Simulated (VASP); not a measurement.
# Cd3S2 (Pm-3m) in VASP: single point with PBE

Aim: the single point of Cd3S2 with PBE.

Program: VASP 6.6.1. These are calculated values, not measurements. Logs are shortened: lines on timing, memory, paths and dates and some standing lists are left out, and cuts for length are marked.

## (1) The cell of the first run

Symmetry: Pm-3m, No. 221, cubic system. Conventional cell: a = 5.173 Å, b = 5.173 Å, c = 5.173 Å, α = 90.00°, β = 90.00°, γ = 90.00°. Within 3.4 Å of Cd (site symmetry 4/mmm) lie 2 S at 2.59 Å. S (site symmetry m-3m) has 12 Cd at 3.66 Å and 8 S at 4.48 Å within 4.8 Å. S (site symmetry m-3m) has 6 Cd at 2.59 Å within 3.4 Å.

The cell was generated, and may not be a known phase.

## (2) Single point, PBE

File INCAR:

```
SYSTEM = Cd3S2
ALGO     = Normal         ! electronic algorithm
EDIFF    = 1E-6           ! SCF threshold, eV
ENCUT    = 500            ! plane-wave cutoff, eV
GGA      = PE             ! functional
GGA_COMPAT= .FALSE.      
ISIF     = 2              ! what is computed and relaxed
ISMEAR   = 0              ! smearing method
LASPH    = .TRUE.         ! aspherical terms in the spheres
LCHARG   = .FALSE.        ! write CHGCAR
LREAL    = .FALSE.        ! projectors in reciprocal space
LWAVE    = .FALSE.        ! write WAVECAR
NBANDS   = 32             ! bands
NELM     = 120            ! most SCF steps
PREC     = Accurate       ! precision mode
SIGMA    = 0.1            ! smearing width, eV
```

File KPOINTS:

```
k-points
0
G
  4 4 4
  0 0 0
```

File POSCAR:

```
Cd3S2
1.0
    5.1726026100      0.0000000000      0.0000000000
    0.0000000000      5.1726026100      0.0000000000
    0.0000000000      0.0000000000      5.1726026100
Cd S
3 2
Direct
    0.0000000000      0.5000000000      0.5000000000
    0.5000000000      0.0000000000      0.5000000000
    0.5000000000      0.5000000000      0.0000000000
    0.0000000000      0.0000000000      0.0000000000
    0.5000000000      0.5000000000      0.5000000000
```

Potentials or basis: VASP PAW PBE potentials, release 64 (Cd, S).

Run with:

```console
$ cat potpaw_PBE.64/Cd/POTCAR potpaw_PBE.64/S/POTCAR > POTCAR
$ mpirun -np 1 vasp_std > vasp.out
```

OUTCAR:

```text
SYSTEM = Cd3S2
   EDIFF = 1E-6
   ENCUT = 500
   GGA = PE
   ISIF = 2
   ISMEAR = 0
   LASPH = .TRUE.
   LREAL = .FALSE.
   NELM = 120
   PREC = Accurate

 ion  position               nearest neighbor table
   1  0.000  0.500  0.500-   5 2.59   5 2.59   2 3.66   3 3.66   2 3.66   2 3.66   3 3.66   3 3.66
                             3 3.66   2 3.66
   2  0.500  0.000  0.500-   5 2.59   5 2.59   1 3.66   3 3.66   1 3.66   3 3.66   3 3.66   3 3.66
                             1 3.66   1 3.66
   3  0.500  0.500  0.000-   5 2.59   5 2.59   1 3.66   1 3.66   2 3.66   2 3.66   2 3.66   2 3.66
                             1 3.66   1 3.66
   4  0.000  0.000  0.000-
   5  0.500  0.500  0.500-   1 2.59   2 2.59   3 2.59   3 2.59   2 2.59   1 2.59

  LATTYP: Found a simple cubic cell.
 ALAT       =     5.1726026100

  Lattice vectors:

 A1 = (   5.1726026100,   0.0000000000,   0.0000000000)
 A2 = (   0.0000000000,   5.1726026100,   0.0000000000)
 A3 = (   0.0000000000,   0.0000000000,   5.1726026100)

Analysis of symmetry for initial positions (statically):
=====================================================================
 Subroutine PRICEL returns:
 Original cell was already a primitive cell.

 Routine SETGRP: Setting up the symmetry group for a
 simple cubic supercell.

 Subroutine GETGRP returns: Found 48 space group operations
 (whereof 48 operations were pure point group operations)
 out of a pool of 48 trial point group operations.

The static configuration has the point symmetry O_h .

Analysis of symmetry for dynamics (positions and initial velocities):
=====================================================================
 Subroutine PRICEL returns:
 Original cell was already a primitive cell.

 Routine SETGRP: Setting up the symmetry group for a
 simple cubic supercell.

 Subroutine GETGRP returns: Found 48 space group operations
 (whereof 48 operations were pure point group operations)
 out of a pool of 48 trial point group operations.

The dynamic configuration has the point symmetry O_h .

 Subroutine INISYM returns: Found 48 space group operations
 (whereof 48 operations are pure point group operations),
 and found     1 'primitive' translations

[... 83 lines left out ...]
   ENCUT  =  500.0 eV  36.75 Ry    6.06 a.u.   9.43  9.43  9.43*2*pi/ulx,y,z
   NELM   =    120;   NELMIN=  2; NELMDL= -5     # of ELM steps
   EDIFF  = 0.1E-05   stopping-criterion for ELM
   LREAL  =      F    real-space projection
   EDIFFG = 0.1E-04   stopping-criterion for IOM
   NSW    =      0    number of steps for IOM
   IBRION =     -1    ionic relax: 0-MD 1-quasi-New 2-CG
   NFREE  =      0    steps in history (QN), initial steepest desc. (CG)
   ISIF   =      2    stress and relaxation
   ISYM   =      2    0-nonsym 1-usesym 2-fastsym
   POTIM  = 0.5000    time-step for ionic-motion
   TEBEG  =    0.0;   TEEND  =   0.0 temperature during run
   PSTRESS=    0.0 pullay stress
   NELECT =      48.0000    total number of electrons
   NUPDOWN=      -1.0000    fix difference up-down
   EMIN   =  10.00;   EMAX   =-10.00  energy-range for DOS
   EFERMI =   0.00;   METHOD = LEGACY
   ISMEAR =     0;   SIGMA  =   0.10  broadening in eV -4-tet -1-fermi 0-gaus
   EFERMI_NEDOS =   21; number of points for ismear=-14 and -15
   IALGO  =     38    algorithm
   IMIX   =      4    mixing-type and parameters
     AMIX     =   0.40;   BMIX     =  1.00
     AMIX_MAG =   1.60;   BMIX_MAG =  1.00
  volume/ion in A,a.u.               =      27.68       186.79
  Fermi-wavevector in a.u.,A,eV,Ry     =   1.150216  2.173593 18.000470  1.322997
  Thomas-Fermi vector in A             =   2.286881
   LORBIT       =      0    0 simple, 1 ext, 2 COOP (PROOUT), +10 PAW based schemes
   GGA     = PE    functional components
   LHFCALC =     F    Hartree Fock is set to
   AEXX    =    0.0000 exact exchange contribution
   IVDW    =     0    specifies the selected vdW correction
   LEPSILON=     F    determine dielectric tensor
   LRPA    =     F    only Hartree local field effects (RPA)
 non-spin polarized calculation
 Gauss-broadening in eV      SIGMA  =   0.10
  energy-cutoff  :      500.00
  volume of cell :      138.40
 maximum number of plane-waves:      3544
 NGX is ok and might be reduce to    40

 number of electron      47.9999994 magnetization

 Free energy of the ion-electron system (eV)
  ---------------------------------------------------
  ext. energy  EPLUGINS =         0.00000000
  ---------------------------------------------------
  free energy    TOTEN  =        -9.17308105 eV

  energy without entropy =       -9.16002243  energy(sigma->0) =       -9.16655174

 E-fermi :   1.9788     XC(G=0):  -9.0841

 val. band max:        1.8867886078   @ k =   0.2500   0.2500   0.0000
 cond. band min:       2.0594016871   @ k =   0.5000   0.2500   0.2500
 fundamental gap:      0.1726130793
 Fermi energy:         1.9787968860

 k-point     1 :       0.0000    0.0000    0.0000
  band No.  band energies     occupation
      1     -13.0243      2.00000
      2      -9.3724      2.00000
      3      -7.2731      2.00000
      4      -7.2731      2.00000
      5      -7.2731      2.00000
      6      -7.0696      2.00000
[... 339 lines left out ...]
     31       7.1051      0.00000
     32       7.1051      0.00000

------------------------ aborting loop because EDIFF is reached ----------------------------------------

  FORCE on cell =-STRESS in cart. coord.  units (eV):
  Direction    XX          YY          ZZ          XY          YZ          ZX
  --------------------------------------------------------------------------------------
  -------------------------------------------------------------------------------------
  Total       -0.4566698     -0.4566698     -0.4566698     -0.0000000      0.0000000      0.0000000
  in kB       -5.2867103     -5.2867103     -5.2867103     -0.0000000      0.0000000      0.0000000
  external PRESSURE =      -5.2867103 kB  Pullay stress =       0.0000000 kB

 VOLUME and BASIS-vectors are now :
 -----------------------------------------------------------------------------
  energy-cutoff  :      500.00
  volume of cell :      138.40
      direct lattice vectors                 reciprocal lattice vectors
     5.172602610  0.000000000  0.000000000     0.193326276  0.000000000  0.000000000
     0.000000000  5.172602610  0.000000000     0.000000000  0.193326276  0.000000000
     0.000000000  0.000000000  5.172602610     0.000000000  0.000000000  0.193326276

 POSITION                                       TOTAL-FORCE (eV/Angst)
 -----------------------------------------------------------------------------------
      0.00000      2.58630      2.58630         0.000000      0.000000      0.000000
      2.58630      0.00000      2.58630         0.000000      0.000000      0.000000
      2.58630      2.58630      0.00000         0.000000      0.000000      0.000000
      0.00000      0.00000      0.00000         0.000000      0.000000      0.000000
      2.58630      2.58630      2.58630         0.000000      0.000000      0.000000
 -----------------------------------------------------------------------------------
    total drift:                               -0.000000     -0.000000     -0.000000

  FREE ENERGIE OF THE ION-ELECTRON SYSTEM (eV)
  ---------------------------------------------------
  free  energy   TOTEN  =        -9.1730810514 eV

  energy  without entropy=       -9.1600224251  energy(sigma->0) =       -9.16655174
```

OSZICAR:

```text
N       E                     dE             d eps       ncg     rms          rms(c)
DAV:   1     0.320707567901E+03    0.32071E+03   -0.22427E+04   640   0.132E+03
DAV:   2     0.577257181935E+01   -0.31493E+03   -0.29781E+03   736   0.338E+02
DAV:   3    -0.110754538517E+02   -0.16848E+02   -0.16646E+02   760   0.768E+01
DAV:   4    -0.112442509923E+02   -0.16880E+00   -0.16873E+00   688   0.723E+00
DAV:   5    -0.112467116511E+02   -0.24607E-02   -0.24605E-02   776   0.856E-01    0.153E+01
DAV:   6    -0.925672279018E+01    0.19900E+01   -0.41193E+00   704   0.122E+01    0.926E+00
DAV:   7    -0.920490574420E+01    0.51817E-01   -0.75101E-01   680   0.387E+00    0.507E+00
DAV:   8    -0.917236849071E+01    0.32537E-01   -0.11978E-01   656   0.177E+00    0.105E+00
DAV:   9    -0.917204064865E+01    0.32784E-03   -0.13104E-02   688   0.545E-01    0.471E-01
DAV:  10    -0.917294135143E+01   -0.90070E-03   -0.16242E-03   680   0.212E-01    0.138E-01
DAV:  11    -0.917307155593E+01   -0.13020E-03   -0.17192E-04   696   0.109E-01    0.259E-02
DAV:  12    -0.917307739547E+01   -0.58395E-05   -0.10089E-05   680   0.169E-02    0.980E-03
DAV:  13    -0.917308120582E+01   -0.38103E-05   -0.51182E-06   616   0.117E-02    0.537E-03
DAV:  14    -0.917308105140E+01    0.15442E-06   -0.12383E-07   376   0.195E-03
   1 F= -.91730811E+01 E0= -.91665517E+01  d E =-.130586E-01
```

Run time: 32 s. Hardware: 1 thread of Intel Xeon 8481C, shared host; peak memory 0.24 GiB.

Results:

```
Free energy            : -9.1731 eV
Pressure               : -0.5 GPa
Band gap on the k mesh : zero (bands 24 and 25 overlap by 3.11 eV)
```

Levels at points of the mesh, in eV from the Fermi level:
```
           k point  band 21  band 22  band 23  band 24  band 25  band 26  band 27  band 28
(0.00, 0.00, 0.00)    -2.71    -1.56    -1.56    -1.56    -1.08    -1.08     4.76     4.76
(0.50, 0.00, 0.00)    -3.47    -1.54    -1.54    -0.78     0.36     1.29     2.89     3.61
(0.50, 0.50, 0.00)    -1.68    -1.63    -1.63    -1.30     0.20     2.58     2.58     2.64
(0.50, 0.50, 0.50)    -2.54    -2.54    -2.54     2.03     2.03     2.03     2.28     2.28
```

The gap in the log of VASP goes by the Fermi energy; the results here count the filled bands.